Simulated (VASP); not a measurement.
A run of VASP 6.6.1:

File INCAR:

```
ALGO = Normal ; EDIFF = 1E-6
ENCUT = 400 ; GGA_COMPAT = False
ISIF = 2 ; ISMEAR = -1
LASPH = True ; LCHARG = False
LREAL = False ; LWAVE = False
NBANDS = 66 ; NELECT = 106.0
NELM = 120 ; PREC = Accurate
SIGMA = 0.05
```

Contents of KPOINTS:

```
k-points
0
Gamma
  3 3 1
```

POSCAR

```
CdHg5Te6
1.0
    4.6629258700      0.0000000000      0.0000000000
   -4.6629258600      8.0764245200      0.0000000000
    0.0000000000      0.0000000000     10.4080035000
Hg Cd Te
5 1 6
Direct
    0.6477298911      0.3095223679      0.0188686521
    0.3712852176     -0.0020007032      0.6573324248
    0.7189807999      0.8675368244     -0.0137384725
    0.3119430192      0.5190706602      0.6884805884
   -0.0496377450      0.6327777204      0.3511216861
    0.0190391870      0.2004581035      0.3256657768
    0.5459313199      0.2441690855      0.4830775346
    0.4944553434     -0.0006740702      0.1623199748
   -0.0372285334      0.2392717001      0.8311537831
    0.4959791927      0.7512696302      0.4982696210
    0.4683446152      0.4877191389      0.1701423321
    0.0131776856      0.7508795398      0.8273060988
```

Potentials or basis: VASP PAW LDA potentials, release 64 (Hg, Cd, Te).

Launch:

```sh
$ cat potpaw_LDA.64/Hg/POTCAR potpaw_LDA.64/Cd/POTCAR potpaw_LDA.64/Te/POTCAR > POTCAR
$ mpirun -np 1 vasp_std > vasp.out
```

Hardware: 1 thread of Intel(R) Xeon(R) Platinum 8488C (Sapphire Rapids), on a shared host.

Task: Estimate the wall time of this run.

Result: Run time: 100 s on 1 thread of Intel(R) Xeon(R) Platinum 8488C (Sapphire Rapids) (shared host), peak memory 0.31 GiB. Counts: scf iterations 14, k points 5.
